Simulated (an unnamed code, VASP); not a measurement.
## Si6W: VASP beside the unnamed code

```
Si W
1.0
     3.82489    0.00000    0.00000
    -1.91244    3.31245    0.00000
     0.00000    0.00000   26.12113
Si W
6 1
Direct
  0.66667 0.33333 0.32541
  0.33333 0.66667 0.35591
  0.33333 0.66667 0.44646
  0.66667 0.33333 0.47564
  0.66667 0.33333 0.56726
  0.33333 0.66667 0.59294
  0.00000 0.00000 0.60719
```

Alike in both runs: task single point; functional PBEsol; k mesh 9 × 9 × 1; occupations gaussian, width 0.05 eV; collinear spin.

```csv
,VASP,unnamed code
version,VASP 6.6.1,unnamed code
potentials or method,"VASP PAW PBE potentials, release 64 (Si, W_sv)","scalar-relativistic, plane waves, PAW"
plane-wave cutoff (eV),520,420
valence electrons in the cell,38,38
```

```csv
,VASP,unnamed code,unnamed code less VASP
gap on the k mesh at the Fermi level (eV),none,none,-
rms of the force components (eV/Å),1.139,1.138,-0.0009
net moment per atom (μB),0.13,0.12,-0.013
size of the moment on the site where the two differ most (μB),0.10,0.03,-0.066
"work function, face that differs most (eV)",4.88,4.87,-0.014
```

VASP's potentials were made for PBE, not for PBEsol. Site moments also hang on the region over which each program counts them. Atom by atom the forces differ by 0.004 eV/Å (rms over components). A gap of «none» marks a metal or a gap that the smearing closes. The unnamed code's warnings: stability check not made, xc potential rough in thin density.

Spin-orbit coupling is off throughout.

Run times:

- unnamed code: 88 s of wall time on 1 thread of an Arm Neoverse V2, started by `dft run input.yaml --threads 1 --pin off --max-ram 2560MiB --backend cpu --events-out ev --progress --plain --runs-dir out`.

Each time is that of a single run on a host shared with other jobs, which can slow it. A run may also have computed things that aren't shown. The unnamed code was a development build. These times show the scale of the cost.
